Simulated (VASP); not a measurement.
Write the native input for VASP 6.6.1 that does the following.

| Item | Value |
| --- | --- |
| Task | relaxation of cell and atoms |
| Functional | PBE |
| Potentials or basis | VASP PAW PBE potentials, release 64 (Tb_3, B, Os), 4f in core |
| Cutoff | 600 eV |
| k mesh | 4 × 4 × 8 |
| Occupations | gaussian, width 0.1 eV |
| Spin | no spin polarisation |
| Dipole correction | no |
| Further INCAR settings | ALGO = Normal; EDIFF = 1e-07; IBRION = 2; EDIFFG = -0.04; NSW = 90; ISIF = 3 |

The structure of TbBOs lies in POSCAR:

```
TbBOs
1.0
    3.9817505800      0.0000000000      0.0000000000
    0.0000000000      3.9817505800      0.0000000000
    0.0000000000      0.0000000000      2.2786288500
Tb B Os
1 1 1
Direct
    0.5000000000      0.5000000000      0.0000000000
    0.5000000000      0.5000000000      0.5000000000
    0.0000000000      0.0000000000      0.5000000000
```

The cell was generated, and may not be a known phase.

One way to write it, as run:

INCAR

```
PREC     = Accurate       # precision mode
ENCUT    = 600            # plane-wave cutoff, eV
EDIFF    = 1E-7           # SCF threshold, eV
ISMEAR   = 0              # smearing method
SIGMA    = 0.1            # smearing width, eV
LREAL    = F              # projectors in reciprocal space
LASPH    = T              # aspherical terms in the spheres
NELM     = 200            # most SCF steps
ALGO     = Normal         # electronic algorithm
ISIF     = 3              # what is computed and relaxed
LWAVE    = F              # write WAVECAR
LCHARG   = F              # write CHGCAR
GGA      = PE             # functional
IBRION   = 2              # ionic algorithm
NSW      = 90             # ionic steps
EDIFFG   = -0.04          # ionic threshold
GGA_COMPAT= F            
NELMIN   = 4            
LMAXMIX  = 6              # l up to which the mixer works
```

KPOINTS

```
Automatic mesh
0
Gamma
  4 4 8
```

Potentials or basis: VASP PAW PBE potentials, release 64 (Tb_3, B, Os), 4f in core.

Launch:

```bash
$ cat potpaw_PBE.64/Tb_3/POTCAR potpaw_PBE.64/B/POTCAR potpaw_PBE.64/Os/POTCAR > POTCAR
$ mpirun -np 1 vasp_std > vasp.out
```

It gave:

| Property | Result |
| --- | --- |
| Relaxed volume | 15.06 Å³/atom |
| Relaxed cell | a = 3.057 Å, b = 3.057 Å, c = 4.833 Å, α = 90.00°, β = 90.00°, γ = 90.00° |
| Space group after relaxing (to 0.1 Å) | P4/mmm (No. 123) |
| Pressure after relaxing | -0.1 GPa |
| Band gap on the k mesh | zero (bands 10 and 11 overlap by 2.32 eV) |

Caveat: the k points lie up to 0.51 Å⁻¹ apart in the final cell, too coarse for converged energies and pressures of a metal; the volume moved by over 15 % at a fixed basis, so the end points are rough; spin-orbit coupling is left out, which moves the levels of the heavy elements; the 4f electrons are frozen in the core, so they carry no moment and show no levels.

It took 2.4 min on 1 thread of Intel(R) Xeon(R) 6975P-C (Granite Rapids), on a shared host, peak memory 0.18 GiB.
